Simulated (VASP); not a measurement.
Input of a VASP 6.6.1 run:

File INCAR:

```
ALGO = Normal
EDIFF = 1E-7
EDIFFG = -0.001
ENCUT = 600
GGA = PE
GGA_COMPAT = False
IBRION = 2
ISIF = 3
ISMEAR = 0
LASPH = True
LCHARG = False
LMAXMIX = 6
LREAL = False
LWAVE = False
NELM = 200
NELMIN = 4
NSW = 80
PREC = Accurate
SIGMA = 0.1
```

File KPOINTS:

```
k-points
0
Gamma
  10 10 4
```

File POSCAR:

```
DyMgF
1.0
    3.4910338943      0.0000000000      0.0000000000
    0.0000000000      3.4910338943      0.0000000000
    0.0000000000      0.0000000000     10.3439256866
Dy Mg F
2 2 2
Direct
    0.0000000000      0.5000000000      0.3778108790
    0.5000000000      0.0000000000      0.6221891210
    0.0000000000      0.5000000000      0.8841791405
    0.5000000000      0.0000000000      0.1158208595
    0.0000000000      0.0000000000      0.0000000000
    0.5000000000      0.5000000000      0.0000000000
```

Potentials or basis: VASP PAW PBE potentials, release 64 (Dy_3, Mg, F), 4f in core.

The run is started by

```console
$ cat potpaw_PBE.64/Dy_3/POTCAR potpaw_PBE.64/Mg/POTCAR potpaw_PBE.64/F/POTCAR > POTCAR
$ mpirun -np 1 vasp_std > vasp.out
```

(1) What does it give for the relaxed cell?

(2) Estimate the band gap on the k mesh.

(3) What does it give for the space group after relaxing (to 0.1 Å)?

## Answers

(1) a = 3.490 Å, b = 3.490 Å, c = 10.338 Å, α = 90.00°, β = 90.00°, γ = 90.00°.

(2) zero (bands 18 and 19 overlap by 0.60 eV).

(3) P4/nmm (No. 129).

Caveat: spin-orbit coupling is left out, which moves the levels of the heavy elements; the 4f electrons are frozen in the core, so they carry no moment and show no levels; the run has no spin polarisation.

Time and hardware: the PBE cell relaxation behind this (6 atoms in its input) took 5.4 min (wall time) on one MPI rank of Intel Xeon 6975P-C (Granite Rapids). The host was shared, so the time is rough.
